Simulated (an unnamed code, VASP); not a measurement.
## One calculation of HfB2, two programs

File POSCAR:

```
HfB2
1.0
    3.1184501593      0.0117595341      0.0271951748
   -1.5490331495      2.7577509901     -0.0135525125
    0.0301300500      0.0000600998      3.4513731886
Hf B
1 2
Direct
    0.0136900000      0.0382300000      0.0214300000
    0.3287500000      0.6857600000      0.4970000000
    0.6644900000      0.3069900000      0.4705400000
```

INCAR.step1

```
SYSTEM = HfB2
  PREC = Accurate
  ENCUT = 520
  ISMEAR = -1
  SIGMA = 0.1
  LREAL = .False.
  LASPH = .True.
  NELM = 100
  NBANDS = 15
  GGA = PE
  ALGO = Normal
  EDIFF = 1E-4
  LWAVE = .True.
  LCHARG = .False.
```

The input INCAR.step2:

```
SYSTEM = HfB2
  PREC = Accurate
  ENCUT = 520
  EDIFF = 1E-6
  ISMEAR = -1
  SIGMA = 0.1
  LREAL = .False.
  LASPH = .True.
  NELM = 100
  ALGO = Normal
  ISIF = 2
  LWAVE = .False.
  LCHARG = .False.
  METAGGA = R2SCAN
  LMIXTAU = .True.
  NBANDS = 15
  ISTART = 1
```

The input KPOINTS:

```
Automatic mesh
0
Gamma
  7 7 6
  0 0 0
```

Input for the unnamed code:

```yaml
crystal:
  lattice:
    - [3.118450159303475, 0.011759534145841124, 0.027195174792128324]
    - [-1.549033149504043, 2.7577509901452646, -0.013552512520718093]
    - [0.030130050009105708, 6.009983379475873e-05, 3.451373188609541]
  atoms:
    - { symbol: Hf, position: [0.01369, 0.03823, 0.02143] }
    - { symbol: B, position: [0.32875, 0.68576, 0.497] }
    - { symbol: B, position: [0.66449, 0.30699, 0.47054] }
basis:
  ecutwfc: 650.0
  xc_grid: 2
kpoints:
  mp_grid:
    grid: [7, 7, 6]
hamiltonian:
  xc: r2scan
scf:
  convergence:
    dr2_threshold: 1.0e-09
  occupations:
    method: fermi_dirac
    width: 0.1
output:
  forces: true
  stress: true
```

Alike in both runs: task single point; functional r2SCAN; k mesh 7 × 7 × 6; occupations fermi-dirac, width 0.1 eV; no spin polarisation.

```csv
,VASP,unnamed code
version,VASP 6.6.1,unnamed code
potentials or method,"VASP PAW PBE potentials, release 64 (Hf_pv, B), cutoff 520 eV","plane waves, PAW"
valence electrons in the cell,16,32
```

The unnamed code gave:

```
pressure (GPa)                                                : 4.0
traceless stress, the component that is largest in VASP (GPa) : -9.38
rms of the force components (eV/Å)                            : 1.441
```

**Question.** Estimate VASP's values.

**Answer.** Pressure (GPa): 3.5; traceless stress, the component that is largest in VASP (GPa): -9.44; rms of the force components (eV/Å): 1.446.

VASP's potentials were made for PBE, not for r2SCAN. Atom by atom the forces differ by 0.009 eV/Å (rms over components). VASP's potentials hold 16 valence electrons a cell and the unnamed code's 32, so a difference there can come from the potentials and not from the codes. The unnamed code's warnings: stress scf threshold loose.

Spin-orbit coupling is off throughout.
